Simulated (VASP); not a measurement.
# CoGeF4 (F-43m) in VASP: relaxation of cell and atoms with PBE

Aim: the relaxation of cell and atoms of CoGeF4 with PBE.

Everything below comes from runs of VASP 6.6.1. Logs are shortened: lines on timing, memory, paths and dates and some standing lists are left out, and cuts for length are marked.

### 1 The cell of the first run

It takes space group F-43m (No. 216, cubic). Conventional cell: a = 6.425 Å, b = 6.425 Å, c = 6.425 Å, α = 90.00°, β = 90.00°, γ = 90.00°. Co (site symmetry -43m) has 12 F at 2.66 Å and 4 Ge at 2.78 Å within 3.5 Å. Within 3.5 Å of Ge (site symmetry -43m) lie 12 F at 2.66 Å and 4 Co at 2.78 Å. Within 3.0 Å of F (site symmetry 3m) lie 6 F at 2.27 Å and 3 Ge at 2.66 Å and 3 Co at 2.66 Å.

### 2 Relaxation of cell and atoms, PBE, collinear spin, ferromagnetic start

INCAR reads:

```
SYSTEM = CoGeF4
  PREC = Accurate
  ENCUT = 600
  EDIFF = 1E-6
  ISMEAR = 0
  SIGMA = 0.1
  LREAL = .False.
  LASPH = .True.
  NELM = 150
  ALGO = Normal
  ISIF = 3
  LWAVE = .False.
  LCHARG = .False.
  ISPIN = 2
  MAGMOM = 2.39 0 0.26 0.26 0.26 0.26
  LORBIT = 11
  LMAXMIX = 4
  GGA = PE
  IBRION = 2
  NSW = 100
  EDIFFG = -0.01
  KPAR = 2
```

KPOINTS reads:

```
regular mesh
0
Gamma
  10 10 10
  0 0 0
```

POSCAR reads:

```
CoGeF4
1.0
    0.0000000000      3.2125461875      3.2125461875
    3.2125461875      0.0000000000      3.2125461875
    3.2125461875      3.2125461875      0.0000000000
Co Ge F
1 1 4
Direct
    0.0000000000      0.0000000000      0.0000000000
    0.7500000000      0.7500000000      0.7500000000
    0.3750000000      0.8750000000      0.3750000000
    0.3750000000      0.3750000000      0.8750000000
    0.3750000000      0.3750000000      0.3750000000
    0.8750000000      0.3750000000      0.3750000000
```

Potentials or basis: VASP PAW PBE potentials, release 64 (Co, Ge_d, F).

The run is started by

```bash
cat potpaw_PBE.64/Co/POTCAR potpaw_PBE.64/Ge_d/POTCAR potpaw_PBE.64/F/POTCAR > POTCAR
mpirun -np 2 vasp_std > vasp.out
```

OUTCAR:

```text
SYSTEM = CoGeF4
   PREC = Accurate
   ENCUT = 600
   EDIFF = 1E-6
   ISMEAR = 0
   LREAL = .False.
   LASPH = .True.
   NELM = 150
   ISIF = 3
   ISPIN = 2
   LORBIT = 11
   GGA = PE
   IBRION = 2
   NSW = 100
   EDIFFG = -0.01

 ion  position               nearest neighbor table
   1  0.000  0.000  0.000-   2 2.78   2 2.78   2 2.78   2 2.78
   2  0.750  0.750  0.750-   1 2.78   1 2.78   1 2.78   1 2.78
   3  0.375  0.875  0.375-
   4  0.375  0.375  0.875-
   5  0.375  0.375  0.375-
   6  0.875  0.375  0.375-

  LATTYP: Found a face centered cubic cell.
 ALAT       =     6.4250923750

  Lattice vectors:

 A1 = (   0.0000000000,   3.2125461875,   3.2125461875)
 A2 = (   3.2125461875,   0.0000000000,   3.2125461875)
 A3 = (   3.2125461875,   3.2125461875,   0.0000000000)

Analysis of symmetry for initial positions (statically):
=====================================================================
 Subroutine PRICEL returns:
 Original cell was already a primitive cell.

 Routine SETGRP: Setting up the symmetry group for a
 face centered cubic supercell.

 Subroutine GETGRP returns: Found 24 space group operations
 (whereof 24 operations were pure point group operations)
 out of a pool of 48 trial point group operations.

The static configuration has the point symmetry T_d .

Analysis of symmetry for dynamics (positions and initial velocities):
=====================================================================
 Subroutine PRICEL returns:
 Original cell was already a primitive cell.

 Routine SETGRP: Setting up the symmetry group for a
 face centered cubic supercell.

 Subroutine GETGRP returns: Found 24 space group operations
 (whereof 24 operations were pure point group operations)
 out of a pool of 48 trial point group operations.

The dynamic configuration has the point symmetry T_d .

Analysis of structural, dynamic, and magnetic symmetry:
=====================================================================
 Subroutine PRICEL returns:
 Original cell was already a primitive cell.

 Routine SETGRP: Setting up the symmetry group for a
 face centered cubic supercell.

 Subroutine GETGRP returns: Found 24 space group operations
 (whereof 24 operations were pure point group operations)
 out of a pool of 48 trial point group operations.

The overall configuration has the point symmetry T_d .

 Subroutine INISYM returns: Found 24 space group operations
 (whereof 24 operations are pure point group operations),
 and found     1 'primitive' translations
[... 106 lines left out ...]
   NSW    =    100    number of steps for IOM
   IBRION =      2    ionic relax: 0-MD 1-quasi-New 2-CG
   NFREE  =      1    steps in history (QN), initial steepest desc. (CG)
   ISIF   =      3    stress and relaxation
   ISYM   =      2    0-nonsym 1-usesym 2-fastsym
   POTIM  = 0.5000    time-step for ionic-motion
   TEBEG  =    0.0;   TEEND  =   0.0 temperature during run
   PSTRESS=    0.0 pullay stress
   NELECT =      51.0000    total number of electrons
   NUPDOWN=      -1.0000    fix difference up-down
   EMIN   =  10.00;   EMAX   =-10.00  energy-range for DOS
   EFERMI =   0.00;   METHOD = LEGACY
   ISMEAR =     0;   SIGMA  =   0.10  broadening in eV -4-tet -1-fermi 0-gaus
   EFERMI_NEDOS =   21; number of points for ismear=-14 and -15
   IALGO  =     38    algorithm
   IMIX   =      4    mixing-type and parameters
     AMIX     =   0.40;   BMIX     =  1.00
     AMIX_MAG =   1.60;   BMIX_MAG =  1.00
  volume/ion in A,a.u.               =      11.05        74.58
  Fermi-wavevector in a.u.,A,eV,Ry     =   1.499934  2.834464 30.610419  2.249802
  Thomas-Fermi vector in A             =   2.611500
   LORBIT       =     11    0 simple, 1 ext, 2 COOP (PROOUT), +10 PAW based schemes
   GGA     = PE    functional components
   LHFCALC =     F    Hartree Fock is set to
   AEXX    =    0.0000 exact exchange contribution
   IVDW    =     0    specifies the selected vdW correction
   LEPSILON=     F    determine dielectric tensor
   LRPA    =     F    only Hartree local field effects (RPA)
 conjugate gradient relaxation of ions
 spin polarized calculation
 Gauss-broadening in eV      SIGMA  =   0.10
  energy-cutoff  :      600.00
  volume of cell :       66.31
 maximum number of plane-waves:      2229
   NGX = 19   NGY = 19   NGZ = 19

--------------------------------------- Ionic step        1  -------------------------------------------

 number of electron      51.0000002 magnetization       2.9998834

 Free energy of the ion-electron system (eV)
  ---------------------------------------------------
  ext. energy  EPLUGINS =         0.00000000
  ---------------------------------------------------
  free energy    TOTEN  =       -20.86755305 eV

  energy without entropy =      -20.83011517  energy(sigma->0) =      -20.84883411

 E-fermi :   3.4930     XC(G=0): -11.3086

 val. band max:        3.4903991515   @ k =   0.3000   0.3000   0.0000
 cond. band min:       3.4971766604   @ k =   0.5000   0.2000   0.0000
 fundamental gap:      0.0067775088
 Fermi energy:         3.4930332492

 spin component 1

 k-point     1 :       0.0000    0.0000    0.0000
  band No.  band energies     occupation
      1     -21.5194      1.00000
      2     -21.5194      1.00000
      3     -21.5194      1.00000
      4     -21.5092      1.00000
      5     -21.5092      1.00000
      6     -19.4445      1.00000
[... 1834 lines left out ...]
--------------------------------------- Ionic step        5  -------------------------------------------

 number of electron      50.9999966 magnetization       2.9999999

 Free energy of the ion-electron system (eV)
  ---------------------------------------------------
  ext. energy  EPLUGINS =         0.00000000
  ---------------------------------------------------
  free energy    TOTEN  =       -20.89528566 eV

  energy without entropy =      -20.85672129  energy(sigma->0) =      -20.87600348

 E-fermi :   3.0936     XC(G=0): -11.0980

 val. band max:        3.0913182644   @ k =   0.3000   0.3000   0.0000
 cond. band min:       3.0965392573   @ k =  -0.4000   0.4000   0.1000
 fundamental gap:      0.0052209928
 Fermi energy:         3.0935675649

 spin component 1

 k-point     1 :       0.0000    0.0000    0.0000
  band No.  band energies     occupation
      1     -21.9699      1.00000
      2     -21.9699      1.00000
      3     -21.9699      1.00000
      4     -21.9608      1.00000
      5     -21.9608      1.00000
      6     -19.5959      1.00000
[... 1708 lines left out ...]
  FREE ENERGIE OF THE ION-ELECTRON SYSTEM (eV)
  ---------------------------------------------------
  free  energy   TOTEN  =       -20.8952856591 eV

  energy  without entropy=      -20.8567212943  energy(sigma->0) =      -20.87600348

 reached required accuracy - stopping structural energy minimisation

 total charge

# of ion       s       p       d       tot
------------------------------------------
    1        0.166   0.127   7.181   7.474
    2        1.372   0.463  10.009  11.844
    3        1.755   4.220   0.000   5.975
    4        1.755   4.220   0.000   5.975
    5        1.755   4.220   0.000   5.975
    6        1.755   4.220   0.000   5.975
--------------------------------------------------
tot          8.556  17.470  17.190  43.217

 magnetization (x)

# of ion       s       p       d       tot
------------------------------------------
    1       -0.002  -0.003   2.155   2.150
    2        0.007  -0.072  -0.004  -0.069
    3        0.001   0.225   0.000   0.226
    4        0.001   0.225   0.000   0.226
    5        0.001   0.225   0.000   0.226
    6        0.001   0.225   0.000   0.226
--------------------------------------------------
tot          0.008   0.825   2.150   2.984
```

CONTCAR:

```text
CoGeF4
   1.00000000000000
     0.0000000000000000    3.2536362750294145    3.2536362750294145
     3.2536362750294145   -0.0000000000000000    3.2536362750294145
     3.2536362750294145    3.2536362750294145    0.0000000000000000
  Co              Ge              F
     1     1     4
Direct
     0.0000000000000000    0.0000000000000000    0.0000000000000000
     0.7500000000000000    0.7500000000000000    0.7500000000000000
     0.3746307840444628    0.8761076478666114    0.3746307840444628
     0.3746307840444628    0.3746307840444628    0.8761076478666114
     0.3746307840444628    0.3746307840444628    0.3746307840444628
     0.8761076478666114    0.3746307840444628    0.3746307840444628

  0.00000000E+00  0.00000000E+00  0.00000000E+00
  0.00000000E+00  0.00000000E+00  0.00000000E+00
  0.00000000E+00  0.00000000E+00  0.00000000E+00
  0.00000000E+00  0.00000000E+00  0.00000000E+00
  0.00000000E+00  0.00000000E+00  0.00000000E+00
  0.00000000E+00  0.00000000E+00  0.00000000E+00
```

Wall time 3.7 min (2 MPI ranks of Intel Xeon 6975P-C (Granite Rapids), shared host); peak memory 0.37 GiB.

What came out:

| Quantity | Value |
| --- | --- |
| Free energy | -20.8953 eV |
| Relaxed volume | 11.48 Å³/atom |
| Relaxed cell | a = 4.601 Å, b = 4.601 Å, c = 4.601 Å, α = 60.00°, β = 60.00°, γ = 60.00° |
| Space group after relaxing (to 0.1 Å) | F-43m (No. 216) |
| Energy gained by relaxing | 4.6 meV/atom |
| Ionic steps | 5 |
| Pressure after relaxing | 0.0 GPa |
| Band gap on the k mesh | zero (filled and empty bands overlap) |
| Net moment | 3.00 μB per cell |
| Site moments | Co +2.15; Ge -0.07; F +0.23 μB |
| Valence electrons inside the program's atomic spheres | Co 7.47; Ge 11.84; F 5.97 |

The path:
```
step  energy change (eV)  largest force (eV/Å)  pressure (GPa)  volume (Å³)
   1              0.0000                0.1110            3.47        66.31
   2             -0.0274                0.0250            0.34        68.64
   3             -0.0276                0.0382            0.03        68.89
   4             -0.0276                0.0355            0.06        68.84
   5             -0.0277                0.0030            0.00        68.89
```

Final structure:
```cif
data_structure
_symmetry_space_group_name_H-M 'P 1'
_symmetry_Int_Tables_number 1
_cell_length_a 4.6013
_cell_length_b 4.6013
_cell_length_c 4.6013
_cell_angle_alpha 60.000
_cell_angle_beta 60.000
_cell_angle_gamma 60.000
_cell_volume 68.89
loop_
_atom_site_label
_atom_site_type_symbol
_atom_site_fract_x
_atom_site_fract_y
_atom_site_fract_z
_atom_site_occupancy
Co1 Co 0.00000 0.00000 0.00000 1
Ge1 Ge 0.75000 0.75000 0.75000 1
F1 F 0.37463 0.87611 0.37463 1
F2 F 0.37463 0.37463 0.87611 1
F3 F 0.37463 0.37463 0.37463 1
F4 F 0.87611 0.37463 0.37463 1
```

Levels at points of the mesh, in eV from the Fermi level:
Spin up:
```tsv
k point	band 25	band 26	band 27	band 28	band 29	band 30
(0.00, 0.00, 0.00)	-0.50	-0.50	-0.50	2.65	2.65	2.65
(0.50, 0.00, 0.00)	-1.26	-0.56	-0.56	0.50	3.50	3.50
(0.50, 0.50, 0.00)	-1.49	-0.68	-0.68	1.49	3.28	3.28
```
Spin down:
| k point | band 22 | band 23 | band 24 | band 25 | band 26 | band 27 |
| --- | --- | --- | --- | --- | --- | --- |
| (0.00, 0.00, 0.00) | -0.68 | 0.22 | 0.22 | 0.22 | 1.03 | 1.03 |
| (0.50, 0.00, 0.00) | -0.36 | -0.11 | 0.07 | 0.07 | 0.66 | 0.90 |
| (0.50, 0.50, 0.00) | -0.63 | -0.17 | -0.04 | -0.04 | 0.44 | 1.01 |

Caveat: a cell with one magnetic atom can't hold antiferromagnetic order, which such compounds often take; semilocal functionals often make such compounds metallic where correlation or magnetic order opens a gap, which also shifts bond lengths. With open d or f shells a metallic result of PBE can be an artefact of self-interaction; +U or a hybrid may open a gap.
